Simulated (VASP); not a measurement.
Here is a VASP 6.6.1 calculation.

INCAR

```
ALGO     = Fast           # electronic algorithm
EDIFF    = 1E-6           # SCF threshold, eV
ENCUT    = 520            # plane-wave cutoff, eV
ISIF     = 2              # what is computed and relaxed
ISMEAR   = 0              # smearing method
LASPH    = T              # aspherical terms in the spheres
LCHARG   = F              # write CHGCAR
LREAL    = F              # projectors in reciprocal space
LWAVE    = F              # write WAVECAR
NBANDS   = 10             # bands
NELM     = 100            # most SCF steps
PREC     = Accurate       # precision mode
SIGMA    = 0.15           # smearing width, eV
```

KPOINTS

```
k-points
0
Gamma
  12 12 12
```

POSCAR

```
Cs
1.0
   -1.6581971036      3.3163942073      3.3163942073
    3.3163942073     -1.6581971036      3.3163942073
    3.3163942073      3.3163942073     -1.6581971036
Cs
1
Direct
    0.0000000000      0.0000000000      0.0000000000
```

Potentials or basis: VASP PAW LDA potentials, release 64 (Cs_sv).

The run is started by

```console
$ cat potpaw_LDA.64/Cs_sv/POTCAR > POTCAR
$ mpirun -np 1 vasp_std > vasp.out
```

(1) Estimate the band gap on the k mesh.

(2) What does it give for the pressure?

Results:

(1) zero (an odd number of electrons rules out a gap without spin polarisation).

(2) -0.2 GPa.

Caveat: spin-orbit coupling is left out, which moves the levels of the heavy elements.

Cost: the LDA single point behind this took 64 s (wall time) on one MPI rank of Intel Xeon Platinum 8259CL (Skylake/Cascade Lake). The host was shared, so the time is rough.
